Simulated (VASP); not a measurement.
# PtSe2 (P-3m1) in VASP: notebook

Runs on PtSe2. Level: PBEsol+D3(BJ). Tasks: single point.

Program: VASP 6.6.1. These are calculated values, not measurements. Logs are shortened: lines on timing, memory, paths and dates and some standing lists are left out, and cuts for length are marked.

## (1) The cell of the first run

It takes space group P-3m1 (No. 164, trigonal). The conventional cell has a = 3.706 Å, b = 3.706 Å, c = 4.712 Å, α = 90.00°, β = 90.00°, γ = 120.00°. Within 3.4 Å of Pt (site symmetry -3m) lie 6 Se at 2.55 Å. Se (site symmetry 3m) has 3 Pt at 2.55 Å and 6 Se at 2.89 to 3.50 Å within 3.5 Å.

## (2) Single point, PBEsol+D3(BJ)

Input file INCAR:

```
PREC     = Accurate       # precision mode
ENCUT    = 500            # plane-wave cutoff, eV
EDIFF    = 1E-6           # SCF threshold, eV
ISMEAR   = 0              # smearing method
SIGMA    = 0.15           # smearing width, eV
LREAL    = False          # projectors in reciprocal space
LASPH    = True           # aspherical terms in the spheres
NELM     = 120            # most SCF steps
ALGO     = Normal         # electronic algorithm
ISIF     = 2              # what is computed and relaxed
LWAVE    = False          # write WAVECAR
LCHARG   = False          # write CHGCAR
GGA      = PS             # functional
IVDW     = 12             # dispersion correction
NBANDS   = 18             # bands
GGA_COMPAT= False
```

Input file KPOINTS:

```
Automatic mesh
0
Gamma
  12 12 8
```

Input file POSCAR:

```
PtSe2
1.0
    3.7061859315      0.0000000000      0.0000000000
   -1.8530929658      3.2096511679      0.0000000000
    0.0000000000      0.0000000000      4.7116741748
Pt Se
1 2
Direct
    0.0000000000      0.0000000000      0.0000000000
    0.3333333333      0.6666666667      0.2937509639
    0.6666666667      0.3333333333      0.7062490361
```

Potentials or basis: VASP PAW PBE potentials, release 64 (Pt, Se).

Started as:

```sh
cat potpaw_PBE.64/Pt/POTCAR potpaw_PBE.64/Se/POTCAR > POTCAR
mpirun -np 1 vasp_std > vasp.out
```

OUTCAR:

```text
PREC = Accurate
   ENCUT = 500
   EDIFF = 1E-6
   ISMEAR = 0
   LREAL = False
   LASPH = True
   NELM = 120
   ISIF = 2
   GGA = PS
   IVDW = 12
 IVDW          = 12

 ion  position               nearest neighbor table
   1  0.000  0.000  0.000-   2 2.55   3 2.55   3 2.55   2 2.55   3 2.55   2 2.55
   2  0.333  0.667  0.294-   1 2.55   1 2.55   1 2.55
   3  0.667  0.333  0.706-   1 2.55   1 2.55   1 2.55

  LATTYP: Found a hexagonal cell.
 ALAT       =     3.7061859315
 C/A-ratio  =     1.2713000000

  Lattice vectors:

 A1 = (   3.7061859315,   0.0000000000,   0.0000000000)
 A2 = (  -1.8530929658,   3.2096511679,   0.0000000000)
 A3 = (   0.0000000000,   0.0000000000,   4.7116741748)

Analysis of symmetry for initial positions (statically):
=====================================================================
 Subroutine PRICEL returns:
 Original cell was already a primitive cell.

 Routine SETGRP: Setting up the symmetry group for a
 hexagonal supercell.

 Subroutine GETGRP returns: Found 12 space group operations
 (whereof 12 operations were pure point group operations)
 out of a pool of 24 trial point group operations.

The static configuration has the point symmetry D_3d.

Analysis of symmetry for dynamics (positions and initial velocities):
=====================================================================
 Subroutine PRICEL returns:
 Original cell was already a primitive cell.

 Routine SETGRP: Setting up the symmetry group for a
 hexagonal supercell.

 Subroutine GETGRP returns: Found 12 space group operations
 (whereof 12 operations were pure point group operations)
 out of a pool of 24 trial point group operations.

The dynamic configuration has the point symmetry D_3d.

 Subroutine INISYM returns: Found 12 space group operations
 (whereof 12 operations are pure point group operations),
 and found     1 'primitive' translations

----------------------------------------------------------------------------------------

                                     Primitive cell

  volume of cell :      56.0480

  direct lattice vectors                    reciprocal lattice vectors
     3.706185931  0.000000000  0.000000000     0.269819167  0.155780169  0.000000000
    -1.853092966  3.209651168  0.000000000     0.000000000  0.311560337  0.000000000
     0.000000000  0.000000000  4.711674175     0.000000000  0.000000000  0.212238785

  length of vectors
     3.706185931  3.706185932  4.711674175     0.311560337  0.311560337  0.212238785

[... 81 lines left out ...]
   NELM   =    120;   NELMIN=  2; NELMDL= -5     # of ELM steps
   EDIFF  = 0.1E-05   stopping-criterion for ELM
   LREAL  =      F    real-space projection
   EDIFFG = 0.1E-04   stopping-criterion for IOM
   NSW    =      0    number of steps for IOM
   IBRION =     -1    ionic relax: 0-MD 1-quasi-New 2-CG
   NFREE  =      0    steps in history (QN), initial steepest desc. (CG)
   ISIF   =      2    stress and relaxation
   ISYM   =      2    0-nonsym 1-usesym 2-fastsym
   POTIM  = 0.5000    time-step for ionic-motion
   TEBEG  =    0.0;   TEEND  =   0.0 temperature during run
   PSTRESS=    0.0 pullay stress
   NELECT =      22.0000    total number of electrons
   NUPDOWN=      -1.0000    fix difference up-down
   EMIN   =  10.00;   EMAX   =-10.00  energy-range for DOS
   EFERMI =   0.00;   METHOD = LEGACY
   ISMEAR =     0;   SIGMA  =   0.15  broadening in eV -4-tet -1-fermi 0-gaus
   EFERMI_NEDOS =   21; number of points for ismear=-14 and -15
   IALGO  =     38    algorithm
   IMIX   =      4    mixing-type and parameters
     AMIX     =   0.40;   BMIX     =  1.00
     AMIX_MAG =   1.60;   BMIX_MAG =  1.00
  volume/ion in A,a.u.               =      18.68       126.08
  Fermi-wavevector in a.u.,A,eV,Ry     =   1.198659  2.265137 19.548623  1.436783
  Thomas-Fermi vector in A             =   2.334542
   LORBIT       =      0    0 simple, 1 ext, 2 COOP (PROOUT), +10 PAW based schemes
   GGA     = PS    functional components
   LHFCALC =     F    Hartree Fock is set to
   AEXX    =    0.0000 exact exchange contribution
   IVDW    =    12    specifies the selected vdW correction
   LEPSILON=     F    determine dielectric tensor
   LRPA    =     F    only Hartree local field effects (RPA)
 non-spin polarized calculation
 Gauss-broadening in eV      SIGMA  =   0.15
  energy-cutoff  :      500.00
  volume of cell :       56.05
 maximum number of plane-waves:      1451
   NGX = 13   NGY = 13   NGZ = 17

 number of electron      22.0000001 magnetization

 Free energy of the ion-electron system (eV)
  ---------------------------------------------------
  ext. energy  EPLUGINS =         0.00000000
  ---------------------------------------------------
  free energy    TOTEN  =       -15.73458875 eV

  energy without entropy =      -15.72333551  energy(sigma->0) =      -15.72896213

 E-fermi :   7.2093     XC(G=0): -11.3434

 val. band max:        7.2057707099   @ k =   0.3333   0.2500   0.0000
 cond. band min:       7.2106282979   @ k =   0.0000   0.3333   0.3750
 fundamental gap:      0.0048575880
 Fermi energy:         7.2092989079

 k-point     1 :       0.0000    0.0000    0.0000
  band No.  band energies     occupation
      1      -8.8082      2.00000
      2      -5.1237      2.00000
      3      -0.1613      2.00000
      4       1.3460      2.00000
      5       1.3460      2.00000
      6       3.6500      2.00000
[... 481 lines left out ...]
      5       1.8785      2.00000
      6       2.6970      2.00000
[... 10 lines left out ...]
     17      16.0746      0.00000
     18      16.1224      0.00000

 [... further k-points ...]

------------------------ aborting loop because EDIFF is reached ----------------------------------------

 Edisp (eV)   -1.39308

 E8    (eV) :    -0.9065

  FORCE on cell =-STRESS in cart. coord.  units (eV):
  Direction    XX          YY          ZZ          XY          YZ          ZX
  --------------------------------------------------------------------------------------
  -------------------------------------------------------------------------------------
  Total      -1.18217    -1.18217    -2.05402     0.00000    -0.00000    -0.00000
  in kB     -33.79337   -33.79337   -58.71582     0.00000    -0.00000    -0.00000
  external pressure =      -42.10 kB  Pullay stress =        0.00 kB

 VOLUME and BASIS-vectors are now :
 -----------------------------------------------------------------------------
  energy-cutoff  :      500.00
  volume of cell :       56.05
      direct lattice vectors                 reciprocal lattice vectors
     3.706185931  0.000000000  0.000000000     0.269819167  0.155780169  0.000000000
    -1.853092966  3.209651168  0.000000000     0.000000000  0.311560337  0.000000000
     0.000000000  0.000000000  4.711674175     0.000000000  0.000000000  0.212238785

 POSITION                                       TOTAL-FORCE (eV/Angst)
 -----------------------------------------------------------------------------------
      0.00000      0.00000      0.00000         0.000000      0.000000      0.000000
     -0.00000      2.13977      1.38406         0.000000      0.000000     -1.215849
      1.85309      1.06988      3.32762        -0.000000     -0.000000      1.215849
 -----------------------------------------------------------------------------------
    total drift:                               -0.000000     -0.000000      0.000000

  FREE ENERGIE OF THE ION-ELECTRON SYSTEM (eV)
  ---------------------------------------------------
  free  energy   TOTEN  =       -17.1276680468 eV

  energy  without entropy=      -17.1164148093  energy(sigma->0) =      -17.12204143
```

Wall time 89 s (1 thread of Intel Xeon (Emerald Rapids), shared host); peak memory 0.28 GiB.

What came out:

| Quantity | Value |
| --- | --- |
| Free energy | -17.1277 eV |
| Pressure | -4.2 GPa |
| Largest force | 1.216 eV/Å |
| Band gap on the k mesh | zero (bands 11 and 12 overlap by 0.58 eV) |
| Dispersion energy per atom | -0.464 eV |

Forces in eV/Å, atoms in the order of the input:
```
Pt   0.000  0.000  0.000
Se   0.000  0.000 -1.216
Se   0.000  0.000  1.216
```

Stress tensor (GPa, compression positive):
```
-3.38  0.00  0.00
 0.00 -3.38  0.00
 0.00  0.00 -5.87
```

Levels at points of the mesh, in eV from the Fermi level:
```
           k point  band 8  band 9  band 10  band 11  band 12  band 13  band 14  band 15
(0.00, 0.00, 0.00)   -2.59   -0.73    -0.73     0.48     0.48     0.73     3.66     4.22
(0.50, 0.00, 0.00)   -3.23   -3.20    -2.95    -2.66     0.34     2.81     5.75     6.20
(0.00, 0.00, 0.50)   -3.05   -2.01    -2.01    -1.81     2.46     2.46     5.13     6.81
(0.50, 0.00, 0.50)   -2.97   -2.70    -1.91    -1.04     0.01     1.73     4.91     5.27
```

Caveat: the cell stands under tension; the PAW data sets were made with another functional, which shifts forces and pressure a little; spin-orbit coupling is left out, which moves the levels of the heavy elements.

## (3) Single point, PBEsol+D3(BJ)

Input file INCAR:

```
SYSTEM = PtSe2
ALGO     = Normal         ! electronic algorithm
EDIFF    = 1E-6           ! SCF threshold, eV
ENCUT    = 500            ! plane-wave cutoff, eV
GGA      = PS             ! functional
GGA_COMPAT= .FALSE.      
ISIF     = 2              ! what is computed and relaxed
ISMEAR   = 0              ! smearing method
IVDW     = 12             ! dispersion correction
LASPH    = .TRUE.         ! aspherical terms in the spheres
LCHARG   = .TRUE.         ! write CHGCAR
LELF     = .TRUE.         ! ELF
LREAL    = .FALSE.        ! projectors in reciprocal space
LVHAR    = .TRUE.       
LWAVE    = .FALSE.        ! write WAVECAR
NBANDS   = 18             ! bands
NELM     = 120            ! most SCF steps
PREC     = Accurate       ! precision mode
SIGMA    = 0.15           ! smearing width, eV
```

Input file KPOINTS:

```
k-points
0
G
  12 12 8
  0 0 0
```

Input file POSCAR:

```
PtSe2
1.0
    3.6746619078      0.0000000000      0.0000000000
   -1.8373309539      3.1823505624      0.0000000000
    0.0000000000      0.0000000000      4.7928615263
Pt Se
1 2
Direct
    0.0000000000      0.0000000000      0.0000000000
    0.3333333333      0.6666666667      0.2937509639
    0.6666666667      0.3333333333      0.7062490361
```

Potentials or basis: VASP PAW PBE potentials, release 64 (Pt, Se).

Started as:

```sh
cat potpaw_PBE.64/Pt/POTCAR potpaw_PBE.64/Se/POTCAR > POTCAR
mpirun -np 1 vasp_std > vasp.out
```

Wall time 2.4 min (1 thread of Intel Xeon (Emerald Rapids), shared host); peak memory 0.28 GiB.

Results (log left out):

```
Free energy                : -17.1062 eV
Pressure                   : -3.7 GPa
Largest force              : 1.213 eV/Å
Band gap on the k mesh     : zero (bands 11 and 12 overlap by 0.65 eV)
Dispersion energy per atom : -0.464 eV
```

Forces on the atoms (eV/Å):
```
Pt   0.000  0.000  0.000
Se   0.000  0.000 -1.213
Se   0.000  0.000  1.213
```

Stress tensor (GPa, compression positive):
```
-2.18  0.00  0.00
 0.00 -2.18  0.00
 0.00  0.00 -6.85
```

Levels at points of the mesh, in eV from the Fermi level:
```tsv
k point	band 7	band 8	band 9	band 10	band 11	band 12	band 13	band 14	band 15	band 16
(0.00, 0.00, 0.00)	-3.59	-2.69	-0.68	-0.68	0.52	0.52	0.73	3.71	4.26	7.48
(0.50, 0.00, 0.00)	-3.82	-3.36	-3.25	-2.92	-2.59	0.31	2.75	5.77	6.09	6.21
(0.00, 0.00, 0.50)	-3.65	-3.18	-1.91	-1.91	-1.80	2.42	2.42	5.13	6.94	6.94
(0.50, 0.00, 0.50)	-3.46	-2.94	-2.65	-1.87	-1.08	0.01	1.77	4.78	5.11	7.13
```

Caveat: the cell stands under tension; the PAW data sets were made with another functional, which shifts forces and pressure a little; spin-orbit coupling is left out, which moves the levels of the heavy elements.

## (4) Single point, PBEsol+D3(BJ)

Input file INCAR:

```
ALGO = Normal
EDIFF = 1E-6
ENCUT = 500
GGA = PS
GGA_COMPAT = False
ISIF = 2
ISMEAR = 0
IVDW = 12
LASPH = True
LCHARG = False
LREAL = False
LWAVE = False
NBANDS = 18
NELM = 120
PREC = Accurate
SIGMA = 0.15
```

Input file KPOINTS:

```
k-points
0
Gamma
  12 12 8
```

Input file POSCAR:

```
PtSe2
1.0
    3.8442346898      0.0000000000      0.0000000000
   -1.9221173449      3.3292048995      0.0000000000
    0.0000000000      0.0000000000      4.3793521586
Pt Se
1 2
Direct
    0.0000000000      0.0000000000      0.0000000000
    0.3333333333      0.6666666667      0.2937509639
    0.6666666667      0.3333333333      0.7062490361
```

Started as:

```sh
cat potpaw_PBE.64/Pt/POTCAR potpaw_PBE.64/Se/POTCAR > POTCAR
mpirun -np 1 vasp_std > vasp.out
```

It took 86 s on 1 thread of Intel Xeon 8481C, shared host; peak memory 0.27 GiB.

It converged, with:

```
Free energy                : -17.0729 eV
Pressure                   : -6.3 GPa
Largest force              : 1.243 eV/Å
Band gap on the k mesh     : zero (bands 11 and 12 overlap by 0.39 eV)
Dispersion energy per atom : -0.464 eV
```

Forces in eV/Å, atoms in the order of the input:
```
Pt   0.000  0.000  0.000
Se   0.000  0.000 -1.243
Se   0.000  0.000  1.243
```

Stress tensor (GPa, compression positive):
```
-8.47  0.00  0.00
 0.00 -8.47  0.00
 0.00  0.00 -1.83
```

Levels at points of the mesh, in eV from the Fermi level:
```csv
k point,band 8,band 9,band 10,band 11,band 12,band 13,band 14,band 15
"(0.00, 0.00, 0.00)",-2.14,-0.85,-0.85,0.37,0.37,0.70,3.62,4.01
"(0.50, 0.00, 0.00)",-2.96,-2.93,-2.82,-2.55,0.44,3.09,5.65,6.80
"(0.00, 0.00, 0.50)",-2.55,-2.30,-2.30,-1.85,2.61,2.61,5.29,6.31
"(0.50, 0.00, 0.50)",-2.88,-2.68,-2.00,-0.88,0.06,1.58,5.57,5.82
```

Caveat: the stress differs along the axes, from -8 to -2 GPa; the PAW data sets were made with another functional, which shifts forces and pressure a little; spin-orbit coupling is left out, which moves the levels of the heavy elements.

## (5) Overview

| cell | gap on the mesh (eV) | pressure (GPa) | largest force (eV/Å) |
| --- | --- | --- | --- |
| a = 3.706, b = 3.706, c = 4.712 Å, angles 90.0, 90.0, 120.0°, 3 atoms | none | -4.2 | 1.22 |
| a = 3.675, b = 3.675, c = 4.793 Å, angles 90.0, 90.0, 120.0°, 3 atoms | none | -3.7 | 1.21 |
| a = 3.844, b = 3.844, c = 4.379 Å, angles 90.0, 90.0, 120.0°, 3 atoms | none | -6.3 | 1.24 |

Alike in all rows: task single point; level PBEsol+D3(BJ); potentials or basis VASP PAW PBE potentials, release 64 (Pt, Se); no spin polarisation; k mesh 12 × 12 × 8; cutoff (eV) 500; smearing gaussian 0.15 eV.

Caveats: the PAW data sets were made with another functional, which shifts forces and pressure a little; spin-orbit coupling is left out, which moves the levels of the heavy elements; the cell stands under tension (at least some runs); the stress differs along the axes, from -8 to -2 GPa (at least some runs).

Total energies depend on the potentials used, so only differences within one code and one set of settings carry meaning.

The gap in the log of VASP goes by the Fermi energy; the results here count the filled bands.